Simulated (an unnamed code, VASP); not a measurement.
**Two plane-wave programs on KI**

The input INCAR:

```
SYSTEM = KI
ALGO = Normal
EDIFF = 1E-6
ENCUT = 520
ISIF = 2
ISMEAR = 0
LASPH = .TRUE.
LCHARG = .FALSE.
LREAL = .FALSE.
LWAVE = .FALSE.
NBANDS = 24
NELM = 80
PREC = Accurate
SIGMA = 0.05
```

Contents of KPOINTS:

```
k-points
0
G
  6 6 4
  0 0 0
```

File POSCAR:

```
KI
1.0
    2.5126600000     -4.2552270000      0.0000000000
    2.5126600000      4.2552270000      0.0000000000
    0.0000000000      0.0000000000      8.6765890000
K I
2 2
Direct
    0.5000000000      0.5000000000      0.5000000000
    0.5000000000      0.5000000000      0.0000000000
    0.8402300000      0.1597700000      0.2500000000
    0.1597700000      0.8402300000      0.7500000000
```

Input for the unnamed code:

```yaml
crystal:
  lattice:
    - [2.51266, -4.255227, 0.0]
    - [2.51266, 4.255227, 0.0]
    - [0.0, 0.0, 8.676589]
  atoms:
    - { symbol: K, position: [0.5, 0.5, 0.5] }
    - { symbol: K, position: [0.5, 0.5, 0.0] }
    - { symbol: I, position: [0.84023, 0.15977, 0.25] }
    - { symbol: I, position: [0.15977, 0.84023, 0.75] }
basis:
  ecutwfc: 420
kpoints:
  mp_grid: { grid: [6, 6, 4] }
hamiltonian:
  xc: lda
scf:
  occupations: { method: gaussian, width: 0.05 }
output:
  forces: true
  stress: true
  eigenvalues: true
```

Alike in both runs: task single point; functional LDA; k mesh 6 × 6 × 4; occupations gaussian, width 0.05 eV; no spin polarisation.

```csv
,VASP,unnamed code
version,VASP 6.6.1,unnamed code
potentials or method,"VASP PAW LDA potentials, release 64 (K_sv, I)","scalar-relativistic, plane waves, PAW"
plane-wave cutoff (eV),520,420
valence electrons in the cell,32,52
```

VASP gave:

```
gap on the k mesh at the Fermi level (eV)                     : 3.40
least direct gap on the mesh (eV)                             : 3.40
pressure (GPa)                                                : -1.7
traceless stress, the component that is largest in VASP (GPa) : 0.08
rms of the force components (eV/Å)                            : 0.012
```

Problem. Which values does the unnamed code return?

Solution. gap on the k mesh at the Fermi level (eV): 3.39; least direct gap on the mesh (eV): 3.39; pressure (GPa): -1.7; traceless stress, the component that is largest in VASP (GPa): 0.08; rms of the force components (eV/Å): 0.012.

LDA's correlation is that of Perdew and Zunger in VASP and of Perdew and Wang (1992) in the unnamed code. Atom by atom the forces differ by 0.000 eV/Å (rms over components). VASP's potentials hold 32 valence electrons a cell and the unnamed code's 52, so a difference there can come from the potentials and not from the codes.

Neither program's run includes spin-orbit coupling.
